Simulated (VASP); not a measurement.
## Cr: single point with PBE

Cr:

```xyz
3
Lattice="1.2474 0.7202 6.6235 -1.2474 0.7202 6.6235 0.0000 -1.4404 6.6235" Properties=species:S:1:pos:R:3 pbc="T T T"
Cr    0.0000    0.0000    0.0000
Cr    0.0000    0.0000    4.4191
Cr    0.0000    0.0000   15.4513
```

| Item | Value |
| --- | --- |
| Program | VASP 6.6.1 |
| Task | single point |
| Functional | PBE |
| Potentials or basis | VASP PAW PBE potentials, release 64 (Cr_pv) |
| Cutoff | 520 eV |
| k mesh | 21 × 21 × 21 |
| Occupations | gaussian, width 0.1 eV |
| Spin | no spin polarisation |

```yaml
Pressure: -0.4 GPa
Band_gap_on_the_k_mesh: zero (bands 18 and 19 overlap by 1.14 eV)
```

Stress tensor (GPa, compression positive):
```
-0.48  0.00  0.00
 0.00 -0.48  0.00
 0.00  0.00 -0.34
```

Levels at points of the mesh, in eV from the Fermi level:
```csv
k point,band 15,band 16,band 17,band 18,band 19,band 20,band 21,band 22
"(0.00, 0.00, 0.00)",-1.13,-0.40,-0.40,-0.31,-0.31,-0.09,-0.09,1.12
```

Run time: 51 min on 1 thread of Intel(R) Xeon(R) 6975P-C (Granite Rapids), with other jobs on the host, peak memory 0.79 GiB.

Caveat: the run has no spin polarisation. Spin polarisation is off, so any magnetic state and its effect on volume and gap are missing.
